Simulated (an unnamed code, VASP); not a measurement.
# Two plane-wave programs on Zn2Cd3S5

```
Zn Cd S
1.0
     0.00083   -4.04193    0.00030
     4.04230   -0.00080    0.00054
    -2.01980    2.02058   14.42288
Zn Cd S
2 3 5
Direct
  0.54421 0.04436 0.08862
  0.95581 0.45558 0.91137
  0.14226 0.64226 0.28467
  0.75000 0.25017 0.50000
  0.35783 0.85742 0.71532
  0.91180 0.91167 0.82339
  0.50005 0.50008 0.00000
  0.08818 0.08835 0.17662
  0.69606 0.69638 0.39236
  0.30379 0.30372 0.60766
```

Change from the starting cell: cell x1, atoms moved at random (sigma 0.05 Å) and cell strained at random (1.5 %), then relaxed without symmetry.

Alike in both runs: functional PBE; k mesh 4 × 4 × 4; occupations gaussian, width 0.1 eV; no spin polarisation.

The unnamed code relaxed the structure, and its values are those at the end. VASP's run is a single point on that final structure, the one shown.

|  | VASP | unnamed code |
| --- | --- | --- |
| version | VASP 6.6.1 | unnamed code |
| potentials or method | VASP PAW PBE potentials, release 64 (Zn, Cd, S) | scalar-relativistic, plane waves, PAW |
| plane-wave cutoff (eV) | 520 | 420 |
| valence electrons in the cell | 90 | 114 |

The unnamed code gave:

| Property | Result |
| --- | --- |
| gap on the k mesh at the Fermi level (eV) | 1.27 |
| least direct gap on the mesh (eV) | 1.27 |
| pressure (GPa) | 0.0 |
| rms of the force components (eV/Å) | 0.002 |

Problem. Which values does VASP return?

Solution. gap on the k mesh at the Fermi level (eV): 1.28; least direct gap on the mesh (eV): 1.28; pressure (GPa): 0.2; rms of the force components (eV/Å): 0.006.

VASP's potentials hold 90 valence electrons a cell and the unnamed code's 114, so a difference there can come from the potentials and not from the codes.

Time and hardware:

|  | unnamed code | VASP |
| --- | --- | --- |
| wall time | 92 s | not given |
| run on | 4 threads | 1 core |
| processor | Intel Xeon at 2.7 GHz | AMD EPYC 7R43 (Zen 3) |
| launch command | `dft run input.yaml --threads 4 --pin off --max-ram 8192MiB --backend cpu --events-out ev --progress --plain --runs-dir out` | `mpirun -np 1 vasp_std > vasp.out` |

Each time is that of a single run on a host shared with other jobs, which can slow it. The unnamed code's time covers its whole relaxation, of 5 steps. The unnamed code was a development build. These times show the scale of the cost.
